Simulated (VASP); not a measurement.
# GaSb3 in VASP: further runs

Runs on GaSb3. Level: PBE. Tasks: single point.

All numbers are computed with VASP 6.6.1; they aren't measurements. Logs are shortened: lines on timing, memory, paths and dates and some standing lists are left out, and cuts for length are marked.

### 1 The cell of the first run

It takes space group Pmmm (No. 47, orthorhombic). The conventional cell has a = 3.004 Å, b = 3.364 Å, c = 10.739 Å, α = 90.00°, β = 90.00°, γ = 90.00°. Within 4.0 Å of Ga (site symmetry mmm) lie 4 Sb at 3.00 Å and 4 Ga at 3.00 to 3.36 Å. Sb (site symmetry mm2) has 2 Ga at 3.00 Å and 6 Sb at 3.00 to 3.36 Å within 4.0 Å. Sb (site symmetry mmm) has 8 Sb at 3.00 to 3.36 Å within 4.0 Å.

The cell was generated, and may not be a known phase.

### 2 Single point, PBE

Input file INCAR:

```
SYSTEM = GaSb3
  ALGO = Normal
  EDIFF = 1E-6
  ENCUT = 500
  GGA = PE
  GGA_COMPAT = .False.
  ISIF = 2
  ISMEAR = 0
  LASPH = .True.
  LCHARG = .False.
  LREAL = .False.
  LWAVE = .False.
  NBANDS = 22
  NELM = 120
  PREC = Accurate
  SIGMA = 0.1
```

Input file KPOINTS:

```
k-points
0
Gamma
  6 6 2
  0 0 0
```

Input file POSCAR:

```
GaSb3
1.0
    3.0044393637      0.0000000000      0.0000000000
    0.0000000000      3.3640752304      0.0000000000
    0.0000000000      0.0000000000     10.7387618526
Ga Sb
1 3
Direct
    0.0000000000      0.0000000000      0.0000000000
    0.0000000000      0.5000000000      0.2315210009
    0.0000000000      0.0000000000      0.5000000000
    0.0000000000      0.5000000000      0.7684789991
```

Potentials or basis: VASP PAW PBE potentials, release 64 (Ga_d, Sb).

Command:

```
> cat potpaw_PBE.64/Ga_d/POTCAR potpaw_PBE.64/Sb/POTCAR > POTCAR
> mpirun -np 1 vasp_std > vasp.out
```

OUTCAR:

```text
SYSTEM = GaSb3
   EDIFF = 1E-6
   ENCUT = 500
   GGA = PE
   ISIF = 2
   ISMEAR = 0
   LASPH = .True.
   LREAL = .False.
   NELM = 120
   PREC = Accurate

 ion  position               nearest neighbor table
   1  0.000  0.000  0.000-   2 3.00   4 3.00   2 3.00   4 3.00
   2  0.000  0.500  0.232-   1 3.00   1 3.00   3 3.34   3 3.34
   3  0.000  0.000  0.500-   2 3.34   4 3.34   2 3.34   4 3.34
   4  0.000  0.500  0.768-   1 3.00   1 3.00   3 3.34   3 3.34

  LATTYP: Found a simple orthorhombic cell.
 ALAT       =     3.0044393637
 B/A-ratio  =     1.1197014894
 C/A-ratio  =     3.5742980811

  Lattice vectors:

 A1 = (   3.0044393637,   0.0000000000,   0.0000000000)
 A2 = (   0.0000000000,   3.3640752304,   0.0000000000)
 A3 = (   0.0000000000,   0.0000000000,  10.7387618526)

Analysis of symmetry for initial positions (statically):
=====================================================================
 Subroutine PRICEL returns:
 Original cell was already a primitive cell.

 Routine SETGRP: Setting up the symmetry group for a
 simple orthorhombic supercell.

 Subroutine GETGRP returns: Found  8 space group operations
 (whereof  8 operations were pure point group operations)
 out of a pool of  8 trial point group operations.

The static configuration has the point symmetry D_2h.

Analysis of symmetry for dynamics (positions and initial velocities):
=====================================================================
 Subroutine PRICEL returns:
 Original cell was already a primitive cell.

 Routine SETGRP: Setting up the symmetry group for a
 simple orthorhombic supercell.

 Subroutine GETGRP returns: Found  8 space group operations
 (whereof  8 operations were pure point group operations)
 out of a pool of  8 trial point group operations.

The dynamic configuration has the point symmetry D_2h.

 Subroutine INISYM returns: Found  8 space group operations
 (whereof  8 operations are pure point group operations),
 and found     1 'primitive' translations

----------------------------------------------------------------------------------------

                                     Primitive cell

  volume of cell :     108.5384

[... 82 lines left out ...]
 SYSTEM =  GaSb3
   PREC   = accura    normal or accurate (medium, high low for compatibility)
   ISTART =      0    job   : 0-new  1-cont  2-samecut
   ICHARG =      2    charge: 1-file 2-atom 10-const
   ISPIN  =      1    spin polarized calculation?
   LNONCOLLINEAR =      F non collinear calculations
   LSORBIT =      F    spin-orbit coupling
   LASPH  =      T    aspherical Exc in radial PAW
   ENCUT  =  500.0 eV  36.75 Ry    6.06 a.u.   5.48  6.13 19.58*2*pi/ulx,y,z
   NELM   =    120;   NELMIN=  2; NELMDL= -5     # of ELM steps
   EDIFF  = 0.1E-05   stopping-criterion for ELM
   LREAL  =      F    real-space projection
   EDIFFG = 0.1E-04   stopping-criterion for IOM
   NSW    =      0    number of steps for IOM
   IBRION =     -1    ionic relax: 0-MD 1-quasi-New 2-CG
   NFREE  =      0    steps in history (QN), initial steepest desc. (CG)
   ISIF   =      2    stress and relaxation
   ISYM   =      2    0-nonsym 1-usesym 2-fastsym
   POTIM  = 0.5000    time-step for ionic-motion
   TEBEG  =    0.0;   TEEND  =   0.0 temperature during run
   PSTRESS=    0.0 pullay stress
   NELECT =      28.0000    total number of electrons
   NUPDOWN=      -1.0000    fix difference up-down
   EMIN   =  10.00;   EMAX   =-10.00  energy-range for DOS
   EFERMI =   0.00;   METHOD = LEGACY
   ISMEAR =     0;   SIGMA  =   0.10  broadening in eV -4-tet -1-fermi 0-gaus
   EFERMI_NEDOS =   21; number of points for ismear=-14 and -15
   IALGO  =     38    algorithm
   IMIX   =      4    mixing-type and parameters
     AMIX     =   0.40;   BMIX     =  1.00
     AMIX_MAG =   1.60;   BMIX_MAG =  1.00
  volume/ion in A,a.u.               =      27.13       183.11
  Fermi-wavevector in a.u.,A,eV,Ry     =   1.042157  1.969391 14.777162  1.086091
  Thomas-Fermi vector in A             =   2.176809
   LORBIT       =      0    0 simple, 1 ext, 2 COOP (PROOUT), +10 PAW based schemes
   GGA     = PE    functional components
   LHFCALC =     F    Hartree Fock is set to
   AEXX    =    0.0000 exact exchange contribution
   IVDW    =     0    specifies the selected vdW correction
   LEPSILON=     F    determine dielectric tensor
   LRPA    =     F    only Hartree local field effects (RPA)
 non-spin polarized calculation
 Gauss-broadening in eV      SIGMA  =   0.10
  energy-cutoff  :      500.00
  volume of cell :      108.54
 maximum number of plane-waves:      2788
 NGX is ok and might be reduce to    24

 number of electron      28.0000011 magnetization

 Free energy of the ion-electron system (eV)
  ---------------------------------------------------
  ext. energy  EPLUGINS =         0.00000000
  ---------------------------------------------------
  free energy    TOTEN  =       -14.92439340 eV

  energy without entropy =      -14.91992290  energy(sigma->0) =      -14.92215815

 E-fermi :   6.7960     XC(G=0):  -9.9121

 val. band max:        6.6674158572   @ k =   0.5000   0.0000   0.5000
 cond. band min:       6.8089670493   @ k =   0.0000   0.5000   0.5000
 fundamental gap:      0.1415511921
 Fermi energy:         6.7960146480

 k-point     1 :       0.0000    0.0000    0.0000
  band No.  band energies     occupation
      1      -8.0059      2.00000
      2      -7.9448      2.00000
      3      -7.9054      2.00000
      4      -7.8317      2.00000
      5      -7.8243      2.00000
      6      -5.4287      2.00000
[... 589 lines left out ...]
     21      11.5770      0.00000
     22      13.3588      0.00000

 [... further k-points ...]
[... 5 lines left out ...]
  --------------------------------------------------------------------------------------
  -------------------------------------------------------------------------------------
  Total        0.0277397      0.2983692     -0.0497024      0.0000000      0.0000000      0.0000000
  in kB        0.4094759      4.4043440     -0.7336765      0.0000000      0.0000000      0.0000000
  external PRESSURE =       1.3600478 kB  Pullay stress =       0.0000000 kB

 VOLUME and BASIS-vectors are now :
 -----------------------------------------------------------------------------
  energy-cutoff  :      500.00
  volume of cell :      108.54
      direct lattice vectors                 reciprocal lattice vectors
     3.004439364  0.000000000  0.000000000     0.332840800  0.000000000  0.000000000
     0.000000000  3.364075230  0.000000000     0.000000000  0.297258513  0.000000000
     0.000000000  0.000000000 10.738761853     0.000000000  0.000000000  0.093120605

 POSITION                                       TOTAL-FORCE (eV/Angst)
 -----------------------------------------------------------------------------------
      0.00000      0.00000      0.00000         0.000000      0.000000      0.000000
      0.00000      1.68204      2.48625         0.000000      0.000000      0.025111
      0.00000      0.00000      5.36938         0.000000      0.000000      0.000000
      0.00000      1.68204      8.25251         0.000000      0.000000     -0.025111
 -----------------------------------------------------------------------------------
    total drift:                                0.000000     -0.000000     -0.000000

  FREE ENERGIE OF THE ION-ELECTRON SYSTEM (eV)
  ---------------------------------------------------
  free  energy   TOTEN  =       -14.9243933983 eV

  energy  without entropy=      -14.9199228979  energy(sigma->0) =      -14.92215815
```

It took 57 s on 1 thread of Intel Xeon 8481C, shared host; peak memory 0.25 GiB.

Results:

```yaml
Free_energy: -14.9244 eV
Pressure: 0.1 GPa
Largest_force: 0.025 eV/Å
Band_gap_on_the_k_mesh: zero (bands 14 and 15 overlap by 4.40 eV)
```

Forces on the atoms (eV/Å):
```
Ga   0.000  0.000  0.000
Sb   0.000  0.000  0.025
Sb   0.000  0.000  0.000
Sb   0.000  0.000 -0.025
```

Caveat: spin-orbit coupling is left out, which moves the levels of the heavy elements.

### 3 Single point, PBE

This run uses another cell than the first one, of 27.05 Å³/atom.

Input file INCAR:

```
  PREC = Accurate
  ENCUT = 500
  EDIFF = 1E-6
  ISMEAR = 0
  SIGMA = 0.2
  LREAL = False
  LASPH = True
  NELM = 120
  ALGO = Normal
  ISIF = 2
  LWAVE = False
  LCHARG = False
  GGA = PE
  NBANDS = 22
  GGA_COMPAT = False
```

Input file KPOINTS:

```
regular mesh
0
Gamma
  4 3 5
```

Input file POSCAR:

```
GaSb3
1.0
    4.2320556004      0.0000000000      0.0000000000
    0.0000000000      7.7667836131      0.0000000000
    0.0000000000      0.0000000000      3.2917623864
Ga Sb
1 3
Direct
    0.5000000000      0.0000000000      0.3382015519
    0.5000000000      0.5000000000     -0.1625312977
    0.0000000000      0.2134948000      0.8381911979
    0.0000000000      0.7865052000      0.8381911979
```

Potentials or basis: VASP PAW PBE potentials, release 64 (Ga_d, Sb).

Command:

```
> cat potpaw_PBE.64/Ga_d/POTCAR potpaw_PBE.64/Sb/POTCAR > POTCAR
> mpirun -np 1 vasp_std > vasp.out
```

It took 45 s on 1 thread of Intel Xeon 8481C, shared host; peak memory 0.22 GiB.

It converged, with:

```yaml
Free_energy: -14.9439 eV
Pressure: 0.3 GPa
Largest_force: 0.084 eV/Å
Band_gap_on_the_k_mesh: zero (bands 14 and 15 overlap by 5.18 eV)
```

Forces on the atoms (eV/Å):
```
Ga   0.000  0.000  0.000
Sb   0.000  0.000  0.001
Sb   0.000 -0.084 -0.001
Sb   0.000  0.084 -0.001
```

Stress tensor (GPa, compression positive):
```
 0.49  0.00  0.00
 0.00 -0.25  0.00
 0.00  0.00  0.67
```

Levels at points of the mesh, in eV from the Fermi level:
```
           k point  band 10  band 11  band 12  band 13  band 14  band 15  band 16  band 17  band 18  band 19
(0.00, 0.00, 0.00)    -3.00    -1.93    -0.51    -0.27    -0.04     0.86     1.76     3.22     3.82     4.20
(0.50, 0.00, 0.00)    -5.35    -5.07     0.48     0.87     1.16     1.64     3.29     3.79     4.27     6.02
```

Caveat: the k points lie up to 0.38 Å⁻¹ apart, too coarse for converged energies and pressures of a metal; spin-orbit coupling is left out, which moves the levels of the heavy elements.

The gap in the log of VASP goes by the Fermi energy; the results here count the filled bands.